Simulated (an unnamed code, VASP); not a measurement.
Two plane-wave programs on SrTe

File POSCAR:

```
SrTe
1.0
    0.0000000000      3.3527582055      3.3527582055
    3.3527582055      0.0000000000      3.3527582055
    3.3527582055      3.3527582055      0.0000000000
Sr Te
1 1
Direct
    0.0000000000      0.0000000000      0.0000000000
    0.5000000000      0.5000000000      0.5000000000
```

INCAR.step1

```
  PREC = Accurate
  ENCUT = 400
  EDIFF = 1E-5
  ISMEAR = 0
  SIGMA = 0.01
  LREAL = F
  LASPH = T
  NELM = 120
  ALGO = Normal
  ISIF = 2
  LWAVE = T
  NBANDS = 15
  GGA = PE
  GGA_COMPAT = F
```

The input INCAR.step2:

```
  PREC = Accurate
  ENCUT = 400
  EDIFF = 1E-6
  ISMEAR = 0
  SIGMA = 0.01
  LREAL = F
  LASPH = T
  NELM = 120
  ALGO = Normal
  ISIF = 2
  LWAVE = F
  LCHARG = T
  GGA = PE
  LHFCALC = T
  HFSCREEN = 0.2079
  PRECFOCK = Normal
  LELF = T
  LVHAR = T
  NBANDS = 15
  ISTART = 1
  GGA_COMPAT = F
```

Contents of KPOINTS:

```
Automatic mesh
0
Gamma
  4 4 4
```

Input for the unnamed code:

```yaml
crystal:
  lattice:
    - [0.0, 3.3527582055, 3.3527582055]
    - [3.3527582055, 0.0, 3.3527582055]
    - [3.3527582055, 3.3527582055, 0.0]
  atoms:
    - { symbol: Sr, position: [0.0, 0.0, 0.0] }
    - { symbol: Te, position: [0.5, 0.5, 0.5] }
kpoints:
  mp_grid: { grid: [4, 4, 4] }
hamiltonian:
  xc: hse06
scf:
  occupations: { method: fixed }
  n_extra_bands: 4
output:
  forces: true
  stress: true
  eigenvalues: true
```

Alike in both runs: task single point; functional HSE06; k mesh 4 × 4 × 4; no spin polarisation.

```csv
,VASP,unnamed code
version,VASP 6.6.1,unnamed code
potentials or method,"VASP PAW PBE potentials, release 64 (Sr_sv, Te)","plane waves, PAW"
plane-wave cutoff (eV),400,420
occupations,"gaussian, width 0.01 eV",fixed
valence electrons in the cell,16,26
```

The unnamed code gave:

* gap on the k mesh at the Fermi level (eV): 2.49
* pressure (GPa): -0.1

Problem. What did VASP give for the same quantities?

Solution. gap on the k mesh at the Fermi level (eV): 2.49; pressure (GPa): -0.2.

VASP's potentials hold 16 valence electrons a cell and the unnamed code's 26, so a difference there can come from the potentials and not from the codes. The unnamed code's warnings: stress exchange threshold loose, stress scf threshold loose.

Neither program's run includes spin-orbit coupling.

Run times:

|  | unnamed code | VASP |
| --- | --- | --- |
| wall time | 11 s | not given |
| run on | 4 threads | 1 core |
| processor | Arm Neoverse N1 | Intel Xeon Platinum 8488C (Sapphire Rapids) |
| launch command | `dft run input.yaml --threads 4 --pin off --max-ram 3686MiB --backend cpu --events-out ev --progress --plain --runs-dir out` | `mpirun -np 1 vasp_std > vasp.out` |

Each time is that of a single run on a shared host, so it is rough. A time includes anything else that the run computed. The unnamed code was a development build. These times show the scale of the cost.
